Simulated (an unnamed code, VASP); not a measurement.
## Hf5H: VASP beside the unnamed code

INCAR

```
PREC = Accurate
ENCUT = 520
EDIFF = 1E-6
ISMEAR = 0
SIGMA = 0.1
LREAL = False
LASPH = True
NELM = 60
ALGO = Normal
ISIF = 2
LWAVE = False
LCHARG = True
LDIPOL = True
IDIPOL = 3
DIPOL = 0.5 0.5 0.313
GGA = PE
IVDW = 12
LELF = True
LVHAR = True
LVACPOTAV = True
NBANDS = 34
```

File KPOINTS:

```
Automatic mesh
0
Gamma
  6 6 1
```

POSCAR

```
Hf5H
1.0
    4.9564149667      0.0000000000      0.0000000000
   -2.4782074834      4.2923812729      0.0000000000
    0.0000000000      0.0000000000     21.1328376004
Hf H
5 1
Direct
    0.6666666667      0.3333333333      0.1892788879
    0.3333333333      0.6666666667      0.2371533849
    0.0000000000      0.0000000000      0.2763383880
    0.6666666667      0.3333333333      0.3164267596
    0.3333333333      0.6666666667      0.3706476976
    1.2222222222      0.8888888889      0.4889470026
```

Input for the unnamed code:

```yaml
crystal:
  lattice:
    - [4.9564149667, 0.0, 0.0]
    - [-2.4782074834, 4.2923812729, 0.0]
    - [0.0, 0.0, 21.1328376004]
  atoms:
    - { symbol: Hf, position: [0.6666666667, 0.3333333333, 0.1892788879] }
    - { symbol: Hf, position: [0.3333333333, 0.6666666667, 0.2371533849] }
    - { symbol: Hf, position: [0.0, 0.0, 0.276338388] }
    - { symbol: Hf, position: [0.6666666667, 0.3333333333, 0.3164267596] }
    - { symbol: Hf, position: [0.3333333333, 0.6666666667, 0.3706476976] }
    - { symbol: H, position: [1.2222222222, 0.8888888889, 0.4889470026] }
basis:
  ecutwfc: 420
kpoints:
  mp_grid: { grid: [6, 6, 1] }
hamiltonian:
  xc: pbe
  dispersion: d3bj
scf:
  occupations: { method: gaussian, width: 0.1 }
output:
  forces: true
  eigenvalues: true
efield:
  axis: 3
  dipole_correction: true
  ramp_width: 0.04
```

Alike in both runs: task single point; functional PBE; dispersion D3(BJ); k mesh 6 × 6 × 1; occupations gaussian, width 0.1 eV; no spin polarisation.

```csv
,VASP,unnamed code
version,VASP 6.6.1,unnamed code
potentials or method,"VASP PAW PBE potentials, release 64 (Hf_pv, H)","scalar-relativistic, plane waves, PAW"
plane-wave cutoff (eV),520,420
valence electrons in the cell,51,131
```

VASP gave:

| Item | Value |
| --- | --- |
| gap on the k mesh at the Fermi level (eV) | none |
| rms of the force components (eV/Å) | 0.644 |
| work function, face that differs most (eV) | 3.34 |

Problem. Which values does the unnamed code return?

Solution. gap on the k mesh at the Fermi level (eV): none; rms of the force components (eV/Å): 0.656; work function, face that differs most (eV): 3.34.

Atom by atom the forces differ by 0.034 eV/Å (rms over components). A gap of «none» marks a metal or a gap that the smearing closes. VASP's potentials hold 51 valence electrons a cell and the unnamed code's 131, so a difference there can come from the potentials and not from the codes.

Spin-orbit coupling is off throughout.

Cost of the runs:

- unnamed code: 45 s of wall time on 1 thread of an AMD EPYC 7R43 (Zen 3), started by `dft run input.yaml --threads 1 --pin off --max-ram 3072MiB --backend cpu --events-out ev --progress --plain --runs-dir out`.

Each run was timed once on a host shared with other jobs, which can slow it. A time includes anything else that the run computed. The unnamed code was a development build. These times show the scale of the cost.
